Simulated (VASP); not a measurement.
Write the native input for VASP 6.6.1 that does the following.

* Task: single point
* Functional: LDA
* Potentials or basis: VASP PAW LDA potentials, release 64 (Ni)
* Cutoff: 600 eV
* k mesh: 17 × 17 × 17
* Occupations: fermi-dirac, width 0.05 eV
* Spin: collinear spin, ferromagnetic start
* Starting moments: [0.375] μB
* Dipole correction: no
* Further INCAR settings: ALGO = Normal; EDIFF = 1e-06; NBANDS = 15

The structure of Ni lies in POSCAR:

```
Ni
1.0
   -1.3554684528      1.3554684528      1.3554684528
    1.3554684528     -1.3554684528      1.3554684528
    1.3554684528      1.3554684528     -1.3554684528
Ni
1
Direct
    0.0000000000      0.0000000000      0.0000000000
```

This isn't the form of Ni at room conditions, which is fcc.

The input as run:

INCAR

```
SYSTEM = Ni
PREC = Accurate ; ENCUT = 600
EDIFF = 1E-6 ; ISMEAR = -1
SIGMA = 0.05 ; LREAL = .FALSE.
LASPH = .TRUE. ; NELM = 200
ALGO = Normal ; ISIF = 2
LWAVE = .FALSE. ; LCHARG = .FALSE.
ISPIN = 2 ; MAGMOM = 0.375
LORBIT = 11 ; LMAXMIX = 4
NBANDS = 15 ; GGA_COMPAT = .FALSE.
```

KPOINTS

```
Automatic mesh
0
G
  17 17 17
  0 0 0
```

Potentials or basis: VASP PAW LDA potentials, release 64 (Ni).

Command:

```bash
$ cat potpaw_LDA.64/Ni/POTCAR > POTCAR
$ mpirun -np 1 vasp_std > vasp.out
```

It gave:

* Pressure: 1.9 GPa
* Band gap on the k mesh: zero (filled and empty bands overlap)
* Net moment: 0.00 μB per cell
* Valence electrons inside the program's atomic spheres: Ni 9.49

It took 46 s on 1 thread of Intel Xeon 8481C, on a shared host, peak memory 0.16 GiB.
